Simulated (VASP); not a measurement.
# BP (rocksalt type) (Fm-3m) in VASP: a series of runs, part 2 of 2

VASP 6.6.1.

### 3 Electric field gradients, PBE (10.68 Å³/atom)

This run uses another cell than the first one, of 10.68 Å³/atom.

INCAR reads:

```
PREC     = Accurate       # precision mode
ENCUT    = 420            # plane-wave cutoff, eV
EDIFF    = 1E-8           # SCF threshold, eV
ISMEAR   = -1             # smearing method
SIGMA    = 0.05           # smearing width, eV
LREAL    = F              # projectors in reciprocal space
LASPH    = T              # aspherical terms in the spheres
NELM     = 120            # most SCF steps
ALGO     = Normal         # electronic algorithm
ISIF     = 2              # what is computed and relaxed
LWAVE    = F              # write WAVECAR
LCHARG   = F              # write CHGCAR
GGA      = PE             # functional
LEFG     = T            
NBANDS   = 11             # bands
GGA_COMPAT= F
```

KPOINTS reads:

```
Automatic mesh
0
Gamma
  16 16 16
```

POSCAR reads:

```
BP
1.0
    0.0000000000      2.2021594866      2.2021594866
    2.2021594866      0.0000000000      2.2021594866
    2.2021594866      2.2021594866      0.0000000000
B P
1 1
Direct
    0.0000000000      0.0000000000      0.0000000000
    0.5000000000      0.5000000000      0.5000000000
```

Potentials or basis: VASP PAW PBE potentials, release 64 (B, P).

Launch:

```bash
cat potpaw_PBE.64/B/POTCAR potpaw_PBE.64/P/POTCAR > POTCAR
mpirun -np 1 vasp_std > vasp.out
```

OUTCAR:

```text
PREC = Accurate
   ENCUT = 420
   EDIFF = 1E-8
   ISMEAR = -1
   LREAL = F
   LASPH = T
   NELM = 120
   ISIF = 2
   GGA = PE

 ion  position               nearest neighbor table
   1  0.000  0.000  0.000-   2 2.20   2 2.20   2 2.20   2 2.20   2 2.20   2 2.20
   2  0.500  0.500  0.500-   1 2.20   1 2.20   1 2.20   1 2.20   1 2.20   1 2.20

  LATTYP: Found a face centered cubic cell.
 ALAT       =     4.4043189732

  Lattice vectors:

 A1 = (   0.0000000000,   2.2021594866,   2.2021594866)
 A2 = (   2.2021594866,   0.0000000000,   2.2021594866)
 A3 = (   2.2021594866,   2.2021594866,   0.0000000000)

Analysis of symmetry for initial positions (statically):
=====================================================================
 Subroutine PRICEL returns:
 Original cell was already a primitive cell.

 Routine SETGRP: Setting up the symmetry group for a
 face centered cubic supercell.

 Subroutine GETGRP returns: Found 48 space group operations
[... 523 lines left out ...]
  volume of cell :       21.36
      direct lattice vectors                 reciprocal lattice vectors
     0.000000000  2.202159487  2.202159487    -0.227049859  0.227049859  0.227049859
     2.202159487  0.000000000  2.202159487     0.227049859 -0.227049859  0.227049859
     2.202159487  2.202159487  0.000000000     0.227049859  0.227049859 -0.227049859

 POSITION                                       TOTAL-FORCE (eV/Angst)
 -----------------------------------------------------------------------------------
      0.00000      0.00000      0.00000        -0.000000      0.000000      0.000000
      2.20216      2.20216      2.20216         0.000000     -0.000000      0.000000
 -----------------------------------------------------------------------------------
    total drift:                                0.000000     -0.000000     -0.000000

  FREE ENERGIE OF THE ION-ELECTRON SYSTEM (eV)
  ---------------------------------------------------
  free  energy   TOTEN  =       -10.7730378768 eV

  energy  without entropy=      -10.7671243046  energy(sigma->0) =      -10.77008109

 Electric field gradients (V/A^2)
---------------------------------------------------------------------
 ion       V_xx      V_yy      V_zz      V_xy      V_xz      V_yz
---------------------------------------------------------------------
   1      -0.000    -0.000     0.000     0.000     0.000     0.000
   2      -0.000    -0.000     0.000    -0.000    -0.000    -0.000
---------------------------------------------------------------------

 Electric field gradients after diagonalization (V/A^2)
 (convention: |V_zz| > |V_xx| > |V_yy|)
----------------------------------------------------------------------
 ion       V_xx      V_yy      V_zz     asymmetry (V_yy - V_xx)/ V_zz
----------------------------------------------------------------------
   1      -0.000    -0.000     0.000       0.000
   2       0.000     0.000    -0.000       0.000
----------------------------------------------------------------------

           NMR quadrupolar parameters

 Cq : quadrupolar parameter    Cq=e*Q*V_zz/h
 eta: asymmetry parameters     (V_yy - V_xx)/ V_zz
 Q  : nuclear electric quadrupole moment in mb (millibarn)
----------------------------------------------------------------------
 ion       Cq(MHz)       eta       Q (mb)
----------------------------------------------------------------------
   1       0.000       0.000       1.000
   2      -0.000       0.000       1.000
----------------------------------------------------------------------
```

OSZICAR:

```text
N       E                     dE             d eps       ncg     rms          rms(c)
DAV:   1     0.566699301389E+01    0.56670E+01   -0.35650E+03  3201   0.563E+02
DAV:   2    -0.105172177154E+02   -0.16184E+02   -0.15590E+02  4224   0.919E+01
DAV:   3    -0.109292137434E+02   -0.41200E+00   -0.40963E+00  3897   0.124E+01
DAV:   4    -0.109304546162E+02   -0.12409E-02   -0.12407E-02  3703   0.812E-01
DAV:   5    -0.109304587755E+02   -0.41593E-05   -0.41586E-05  3825   0.430E-02    0.563E+00
DAV:   6    -0.107719962564E+02    0.15846E+00   -0.58728E-01  3484   0.290E+00    0.304E+00
DAV:   7    -0.107718505415E+02    0.14571E-03   -0.45610E-02  3899   0.117E+00    0.118E+00
DAV:   8    -0.107729167495E+02   -0.10662E-02   -0.22059E-03  3458   0.285E-01    0.137E-01
DAV:   9    -0.107730275075E+02   -0.11076E-03   -0.16734E-04  3761   0.830E-02    0.511E-02
DAV:  10    -0.107730378200E+02   -0.10312E-04   -0.12481E-05  3540   0.267E-02    0.909E-03
DAV:  11    -0.107730378139E+02    0.60508E-08   -0.18409E-06  3762   0.605E-03    0.778E-04
DAV:  12    -0.107730378830E+02   -0.69029E-07   -0.82167E-08  3631   0.202E-03    0.385E-04
DAV:  13    -0.107730378768E+02    0.61721E-08   -0.23912E-09  1940   0.323E-04
   1 F= -.10773038E+02 E0= -.10770081E+02  d E =-.591357E-02
```

stdout:

```text
POSCAR found type information on POSCAR B P
 POSCAR found :  2 types and       2 ions
 scaLAPACK will be used
 LDA part: xc-table for (Slater+PW92), standard interpolation
 POSCAR, INCAR and KPOINTS ok, starting setup
 FFT: planning ... GRIDC
 FFT: planning ... GRID_SOFT
 FFT: planning ... GRID
 WAVECAR not read
 entering main loop
ion   1

ion   2
```

It took 22 s on 1 thread of AMD EPYC 7R43 (Zen 3), shared host; peak memory 0.11 GiB.

Results:

* Free energy: -10.7730 eV
* Pressure: -8.5 GPa
* Band gap on the k mesh: zero (bands 4 and 5 overlap by 4.36 eV)
* Largest electric field gradient by atom: under 0.05 V/Å² on every atom

Levels at points of the mesh, in eV from the Fermi level:
| k point | band 1 | band 2 | band 3 | band 4 | band 5 | band 6 | band 7 | band 8 | band 9 |
| --- | --- | --- | --- | --- | --- | --- | --- | --- | --- |
| (0.00, 0.00, 0.00) | -16.25 | 0.03 | 0.03 | 0.03 | 5.58 | 8.01 | 8.01 | 8.01 | 8.23 |
| (0.50, 0.00, 0.00) | -12.03 | -10.12 | 0.81 | 0.81 | 1.12 | 1.12 | 4.79 | 6.69 | 14.57 |
| (0.50, 0.50, 0.00) | -10.35 | -8.46 | -3.97 | -3.97 | -2.92 | 2.94 | 11.39 | 11.39 | 13.89 |

Caveat: the cell stands under tension.
